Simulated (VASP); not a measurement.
**Ir2C: single point with PBE**

The system is Ir2C.

```
Ir C
1.0
     1.60849    0.92866    4.12163
    -1.60849    0.92866    4.12163
     0.00000   -1.85732    4.12163
Ir C
2 1
Direct
  0.74973 0.74973 0.74973
  0.25027 0.25027 0.25027
  0.00000 0.00000 0.00000
```

```
Program             : VASP 6.6.1
Task                : single point
Functional          : PBE
Potentials or basis : VASP PAW PBE potentials, release 64 (Ir, C)
Cutoff              : 520 eV
k mesh              : 18 × 18 × 18
Occupations         : gaussian, width 0.1 eV
Spin                : no spin polarisation
```

The pressure is 1.5 GPa. The largest force is 0.100 eV/Å and the band gap on the k mesh is zero (bands 11 and 12 overlap by 3.19 eV).

Forces in eV/Å, atoms in the order of the input:
```
Ir   0.000  0.000  0.100
Ir   0.000  0.000 -0.100
C    0.000  0.000  0.000
```

Stress tensor (GPa, compression positive):
```
1.65 0.00 0.00
0.00 1.65 0.00
0.00 0.00 1.21
```

Levels at points of the mesh, in eV from the Fermi level:
| k point | band 8 | band 9 | band 10 | band 11 | band 12 | band 13 | band 14 | band 15 |
| --- | --- | --- | --- | --- | --- | --- | --- | --- |
| (0.00, 0.00, 0.00) | -1.66 | -1.66 | -1.54 | 0.44 | 0.44 | 1.68 | 3.83 | 3.83 |
| (0.50, 0.00, 0.00) | -2.77 | -1.58 | -1.32 | -1.08 | 0.18 | 0.73 | 3.08 | 4.12 |
| (0.50, 0.50, 0.00) | -2.03 | -1.33 | -0.63 | -0.45 | 0.89 | 1.36 | 1.65 | 5.56 |
| (0.50, 0.50, 0.50) | -3.19 | -2.70 | -2.70 | -2.50 | -2.50 | 2.60 | 3.95 | 5.01 |

It took 3.6 min on 1 thread of Intel(R) Xeon(R) 6975P-C (Granite Rapids) (shared host), peak memory 0.5 GiB.

Caveat: spin-orbit coupling is left out, which moves the levels of the heavy elements.
